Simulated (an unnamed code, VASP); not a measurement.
# As: VASP beside the unnamed code

Contents of INCAR:

```
ALGO = Normal
DIPOL = 0.5 0.5 0.714
EDIFF = 1E-6
ENCUT = 400
GGA = PE
GGA_COMPAT = False
IDIPOL = 3
ISIF = 2
ISMEAR = 0
IVDW = 12
LASPH = True
LCHARG = False
LDIPOL = True
LREAL = False
LWAVE = False
NBANDS = 22
NELM = 120
NELMDL = -8
PREC = Accurate
SIGMA = 0.04
```

Contents of KPOINTS:

```
k-points
0
Gamma
  18 18 1
```

The input POSCAR:

```
As
1.0
    3.5708955074      0.0000000000      0.0000000000
   -1.7854477537      3.0924862237      0.0000000000
    0.0000000000      0.0000000000     26.8892385693
As
2
Direct
    0.3333333333      0.6666666667      0.6881244335
    0.0000000000      0.0000000000      0.7402958292
```

Input for the unnamed code:

```yaml
crystal:
  lattice:
    - [3.5708955074, 0.0, 0.0]
    - [-1.7854477537, 3.0924862237, 0.0]
    - [0.0, 0.0, 26.8892385693]
  atoms:
    - { symbol: As, position: [0.3333333333, 0.6666666667, 0.6881244335] }
    - { symbol: As, position: [0.0, 0.0, 0.7402958292] }
basis:
  ecutwfc: 420
kpoints:
  mp_grid: { grid: [18, 18, 1] }
hamiltonian:
  xc: pbe
  dispersion: d3bj
  pseudopotentials: { kind: paw, paw: { folder: soft_1 } }
scf:
  occupations: { method: gaussian, width: 0.04 }
  n_extra_bands: 6
  max_iter: 160
output:
  forces: true
  eigenvalues: true
  write_density: true
  write_potential: true
  elf: true
  volumetric_format: npy
efield:
  axis: 3
  dipole_correction: true
```

Alike in both runs: task single point; functional PBE; dispersion D3(BJ); k mesh 18 × 18 × 1; occupations gaussian, width 0.04 eV; no spin polarisation.

|  | VASP | unnamed code |
| --- | --- | --- |
| version | VASP 6.6.1 | unnamed code |
| potentials or method | VASP PAW PBE potentials, release 64 (As_d) | scalar-relativistic, plane waves, PAW |
| plane-wave cutoff (eV) | 400 | 420 |
| valence electrons in the cell | 30 | 30 |

```tsv
	VASP	unnamed code	unnamed code less VASP
gap on the k mesh at the Fermi level (eV)	1.53	1.52	-0.006
least direct gap on the mesh (eV)	2.04	2.04	+0.002
rms of the force components (eV/Å)	0.022	0.033	+0.0109
```

Atom by atom the forces differ by 0.011 eV/Å (rms over components).

Cost of the runs:

- unnamed code: 11 s of wall time on 4 threads of an Intel Xeon at 2.5 GHz (Skylake/Cascade Lake), started by `dft run input.yaml --threads 4 --pin off --max-ram 10240MiB --backend cpu --events-out ev --progress --plain --runs-dir out`.

Each run was timed once on a host shared with other jobs, which can slow it. A run may also have computed things that aren't shown. The unnamed code was a development build.
